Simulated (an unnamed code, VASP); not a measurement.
## Si: VASP beside the unnamed code

File INCAR:

```
  PREC = Accurate
  ENCUT = 520
  EDIFF = 1E-6
  ISMEAR = 0
  SIGMA = 0.05
  LREAL = False
  LASPH = True
  NELM = 100
  ALGO = Normal
  ISIF = 2
  LWAVE = False
  LCHARG = False
  GGA = PE
  NBANDS = 16
```

KPOINTS

```
regular mesh
0
Gamma
  12 12 6
```

POSCAR

```
Si
1.0
    3.9858700817      0.0000000000      0.0000000000
   -1.9929350409      3.2184052955      0.0000000000
    0.0000000000      0.0000000000      6.3646810974
Si
4
Direct
    0.3333333333      0.6666666667      0.0629320729
    0.6666666667      0.3333333333      0.5629320729
    0.3333333333      0.6666666667      0.4370679271
    0.6666666667      0.3333333333      0.9370679271
```

Input for the unnamed code:

```yaml
crystal:
  lattice:
    - [3.9858700817, 0.0, 0.0]
    - [-1.9929350409, 3.2184052955, 0.0]
    - [0.0, 0.0, 6.3646810974]
  atoms:
    - { symbol: Si, position: [0.3333333333, 0.6666666667, 0.0629320729] }
    - { symbol: Si, position: [0.6666666667, 0.3333333333, 0.5629320729] }
    - { symbol: Si, position: [0.3333333333, 0.6666666667, 0.4370679271] }
    - { symbol: Si, position: [0.6666666667, 0.3333333333, 0.9370679271] }
basis:
  ecutwfc: 420
kpoints:
  mp_grid: { grid: [12, 12, 6] }
hamiltonian:
  xc: pbe
  pseudopotentials: { kind: paw, paw: { folder: soft_1 } }
scf:
  occupations: { method: gaussian, width: 0.05 }
output:
  forces: true
  stress: true
  eigenvalues: true
```

Change from the starting cell: engineering shear strain xy +0.0000, strain +e along x and -e along y +0.0350.

Alike in both runs: task single point; functional PBE; k mesh 12 × 12 × 6; occupations gaussian, width 0.05 eV; no spin polarisation.

|  | VASP | unnamed code |
| --- | --- | --- |
| version | VASP 6.6.1 | unnamed code |
| potentials or method | VASP PAW PBE potentials, release 64 (Si) | scalar-relativistic, plane waves, PAW |
| plane-wave cutoff (eV) | 520 | 420 |
| valence electrons in the cell | 16 | 16 |

```tsv
	VASP	unnamed code	unnamed code less VASP
gap on the k mesh at the Fermi level (eV)	none	none	-
pressure (GPa)	0.3	0.4	+0.06
traceless stress, the component that is largest in VASP (GPa)	6.20	6.19	-0.008
rms of the force components (eV/Å)	0.351	0.353	+0.0017
```

Atom by atom the forces differ by 0.002 eV/Å (rms over components). A gap of «none» marks a metal or a gap that the smearing closes.

Cost of the runs:

- unnamed code: 8.7 s of wall time on 2 threads of an Arm Neoverse N1, started by `dft run input.yaml --threads 2 --pin off --max-ram 4096MiB --backend cpu --events-out ev --progress --plain --runs-dir out`.

Each run was timed once on a shared host, so it is rough. A run may also have computed things that aren't shown. The unnamed code was a development build. These times show the scale of the cost.
